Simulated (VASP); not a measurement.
Here is a VASP 6.6.1 calculation.

Contents of INCAR:

```
  PREC = Accurate
  ENCUT = 400
  EDIFF = 1E-6
  ISMEAR = 0
  SIGMA = 0.05
  LREAL = False
  LASPH = True
  NELM = 120
  ALGO = Normal
  ISIF = 2
  LWAVE = False
  LCHARG = False
  LDIPOL = True
  IDIPOL = 3
  DIPOL = 0.5 0.5 0.408
  GGA = PE
  IVDW = 12
  NBANDS = 35
  GGA_COMPAT = False
  NELMDL = -8
```

Contents of KPOINTS:

```
Automatic mesh
0
Gamma
  9 9 1
```

Contents of POSCAR:

```
WS2
1.0
    3.1595986028      0.0000000000      0.0000000000
   -1.5797993014      2.7362926558      0.0000000000
    0.0000000000      0.0000000000     23.8037659620
W S
2 4
Direct
    0.0000000000      0.0000000000      0.2552512699
    1.3333333333      0.6666666667      0.5615844355
    0.3333333333      0.6666666667      0.3214568230
    0.3333333333      0.6666666667      0.1890457168
    1.0000000000      0.0000000000      0.6277899886
    1.0000000000      0.0000000000      0.4953788825
```

Potentials or basis: VASP PAW PBE potentials, release 64 (W_sv, S).

Launch:

```bash
$ cat potpaw_PBE.64/W_sv/POTCAR potpaw_PBE.64/S/POTCAR > POTCAR
$ mpirun -np 1 vasp_std > vasp.out
```

(1) What does it give for the dispersion energy per atom?

(2) What does it give for the largest force?

(3) What does it give for the band gap on the k mesh?

Answers

(1) -0.336 eV.

(2) 0.072 eV/Å.

(3) 1.91 eV.

Caveat: the cell differs from its parent crystal (layers slid over each other); spin-orbit coupling is left out, which moves the levels of the heavy elements.

Run time: the PBE+D3(BJ) single point behind this (6 atoms in its input) needed 2.1 min of wall time on one MPI rank of Intel Xeon 8481C. The host was shared with other jobs, which can slow a run.
